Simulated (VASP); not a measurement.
Wanted: the native input for a VASP 6.6.1 run.

```yaml
Task: single point
Functional: PBE
Potentials_or_basis: VASP PAW PBE potentials, release 64 (W_sv, S, Se)
Cutoff: 400 eV
k_mesh: 12 × 12 × 1
Occupations: gaussian, width 0.02 eV
Spin: no spin polarisation
Dipole_correction: yes
Further_INCAR_settings: ALGO = Normal; EDIFF = 1e-06; NBANDS = 20; NELMDL = -8
```

The structure of WSeS lies in POSCAR:

```
WSeS
1.0
    3.2528346840      0.0000000000      0.0000000000
   -1.6264173420      2.8170374710      0.0000000000
    0.0000000000      0.0000000000     26.4985915210
W S Se
1 1 1
Direct
    0.0000000000      0.0000000000      0.5033185293
    0.3333333333      0.6666666667      0.5613107259
    0.3333333333      0.6666666667      0.4386892741
```

These files were run (other wordings do the same):

INCAR

```
SYSTEM = WSeS
  PREC = Accurate
  ENCUT = 400
  EDIFF = 1E-6
  ISMEAR = 0
  SIGMA = 0.02
  LREAL = .False.
  LASPH = .True.
  NELM = 120
  ALGO = Normal
  ISIF = 2
  LWAVE = .False.
  LCHARG = .False.
  LDIPOL = .True.
  IDIPOL = 3
  DIPOL = 0.5 0.5 0.501
  GGA = PE
  NBANDS = 20
  GGA_COMPAT = .False.
  NELMDL = -8
```

KPOINTS

```
Automatic mesh
0
Gamma
  12 12 1
  0 0 0
```

Potentials or basis: VASP PAW PBE potentials, release 64 (W_sv, S, Se).

The run is started by

```bash
$ cat potpaw_PBE.64/W_sv/POTCAR potpaw_PBE.64/S/POTCAR potpaw_PBE.64/Se/POTCAR > POTCAR
$ mpirun -np 1 vasp_std > vasp.out
```

It gave:

```yaml
Largest_force: 0.047 eV/Å
Band_gap_on_the_k_mesh: 1.69 eV
```

Caveat: spin-orbit coupling is left out, which moves the levels of the heavy elements.

Wall time 2.4 min on 1 thread of Intel Xeon 8481C, with other jobs on the host, peak memory 0.33 GiB.
